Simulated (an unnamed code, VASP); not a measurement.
**MgF2 in VASP and in the unnamed code**

```
Mg F
1.0
     4.97848    0.00000    0.00000
     0.00000    4.97848    0.00000
     0.00000    0.00000    4.97848
Mg F
4 8
Direct
  0.00000 0.50000 0.50000
  0.50000 0.50000 0.00000
  0.50000 0.00000 0.50000
  0.00000 0.00000 0.00000
  0.34067 0.15933 0.84067
  0.15933 0.84067 0.34067
  0.84067 0.34067 0.15933
  0.65933 0.65933 0.65933
  0.34067 0.34067 0.34067
  0.15933 0.65933 0.84067
  0.84067 0.15933 0.65933
  0.65933 0.84067 0.15933
```

Alike in both runs: functional PBE; dispersion D3(BJ); k mesh 6 × 6 × 6; occupations gaussian, width 0.02 eV; no spin polarisation.

The unnamed code relaxed the structure, and its values are those at the end. VASP's run is a single point on that final structure, the one shown.

|  | VASP | unnamed code |
| --- | --- | --- |
| version | VASP 6.6.1 | unnamed code |
| potentials or method | VASP PAW PBE potentials, release 64 (Mg_sv, F), cutoff 750 eV | scalar-relativistic, plane waves, PAW |
| valence electrons in the cell | 96 | 96 |

|  | VASP | unnamed code | unnamed code less VASP |
| --- | --- | --- | --- |
| gap on the k mesh at the Fermi level (eV) | 6.86 | 6.88 | +0.017 |
| least direct gap on the mesh (eV) | 6.86 | 6.88 | +0.017 |
| pressure (GPa) | -0.6 | 0.0 | +0.57 |

Run times:

- unnamed code: 6.4 s of wall time on 8 threads of an Intel Xeon 6975P-C (Granite Rapids), started by `dft run input.yaml --threads 8 --pin off --max-ram 22528MiB --backend cpu --events-out ev --progress --plain --runs-dir out`.

Each run was timed once on a host shared with other jobs, which can slow it. The unnamed code's time covers its whole relaxation, of 7 steps. The unnamed code was a development build. These times show the scale of the cost.
